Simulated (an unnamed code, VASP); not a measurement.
**One calculation of Tl, two programs**

```
Tl
1.0
    -4.26412    4.18143    1.73475
     4.18143   -4.26412    1.73475
     2.36436    2.36436   -1.88619
Tl
2
Cartesian
  -1.8785 6.5245 -0.1514
  -0.9918 3.2735 0.7917
```

Alike in both runs: task single point; functional RPBE; k mesh 12 × 12 × 11; occupations fermi-dirac, width 0.1 eV; no spin polarisation.

|  | VASP | unnamed code |
| --- | --- | --- |
| version | VASP 6.6.1 | unnamed code |
| potentials or method | VASP PAW PBE potentials, release 64 (Tl_d) | plane waves (420 eV) with PAW, scalar-relativistic |
| plane-wave cutoff (eV) | 520 | 420 |
| valence electrons in the cell | 26 | 26 |

The unnamed code gave:

| Property | Result |
| --- | --- |
| pressure (GPa) | 0.0 |
| traceless stress, the component that is largest in VASP (GPa) | 0.06 |

Q: Estimate VASP's values.

A: Pressure (GPa): -0.1; traceless stress, the component that is largest in VASP (GPa): 0.06.

VASP's potentials were made for PBE, not for RPBE.

Neither program's run includes spin-orbit coupling.

Cost of the runs:

- unnamed code: 20 s of wall time on 2 threads of an Arm Neoverse N1.

Each run was timed once on a host shared with other jobs, which can slow it. A time includes anything else that the run computed. The unnamed code was a development build.
